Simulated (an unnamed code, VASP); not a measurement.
## Two plane-wave programs on Ag

Contents of INCAR:

```
ALGO = Fast ; EDIFF = 1E-6
ENCUT = 520 ; GGA = PE
ISIF = 2 ; ISMEAR = -1
LASPH = T ; LCHARG = F
LREAL = F ; LWAVE = F
NBANDS = 24 ; NELM = 100
PREC = Accurate ; SIGMA = 0.05
```

The input KPOINTS:

```
k-points
0
Gamma
  10 10 10
```

POSCAR

```
Ag
1.0
    1.4730471633      0.8504641763      7.2046500000
   -1.4730471633      0.8504641763      7.2046500000
    0.0000000000     -1.7009283525      7.2046500000
Ag
3
Direct
    0.2222810000      0.2222810000      0.2222810000
    0.7777190000      0.7777190000      0.7777190000
    0.0000000000      0.0000000000      0.0000000000
```

Contents of input.yaml:

```yaml
crystal:
  lattice:
    - [1.4730471633, 0.8504641763, 7.20465]
    - [-1.4730471633, 0.8504641763, 7.20465]
    - [0.0, -1.7009283525, 7.20465]
  atoms:
    - { symbol: Ag, position: [0.222281, 0.222281, 0.222281] }
    - { symbol: Ag, position: [0.777719, 0.777719, 0.777719] }
    - { symbol: Ag, position: [0.0, 0.0, 0.0] }
hamiltonian:
  xc: pbe
  pseudopotentials: { kind: paw }
kpoints:
  mp_grid: { grid: [10, 10, 10] }
scf:
  occupations: { method: fermi_dirac, width: 0.05 }
output:
  forces: true
  stress: true
  eigenvalues: true
```

Alike in both runs: task single point; functional PBE; k mesh 10 × 10 × 10; occupations fermi-dirac, width 0.05 eV; no spin polarisation.

|  | VASP | unnamed code |
| --- | --- | --- |
| version | VASP 6.6.1 | unnamed code |
| potentials or method | VASP PAW PBE potentials, release 64 (Ag) | unnamed-code PAW |
| plane-wave cutoff (eV) | 520 | 420 |
| valence electrons in the cell | 33 | 57 |

```csv
,VASP,unnamed code,unnamed code less VASP
gap on the k mesh at the Fermi level (eV),none,none,-
pressure (GPa),-0.7,-0.7,+0.05
"traceless stress, the component that is largest in VASP (GPa)",-0.35,-0.35,+0.001
```

A gap of «none» marks a metal or a gap that the smearing closes. VASP's potentials hold 33 valence electrons a cell and the unnamed code's 57, so a difference there can come from the potentials and not from the codes.

Time and hardware:

|  | VASP | unnamed code |
| --- | --- | --- |
| wall time | not given | 4.3 s |
| run on | 1 core | 2 threads |
| processor | Intel Xeon 6975P-C (Granite Rapids) | Arm Neoverse V1 |
| launch command | `mpirun -np 1 vasp_std > vasp.out` | `dft run input.yaml --threads 2 --pin off --max-ram 5120MiB --backend cpu --events-out ev --progress --plain --runs-dir out` |

Each time is that of a single run on a shared host, so it is rough. A time includes anything else that the run computed. The unnamed code was a development build. These times show the scale of the cost.
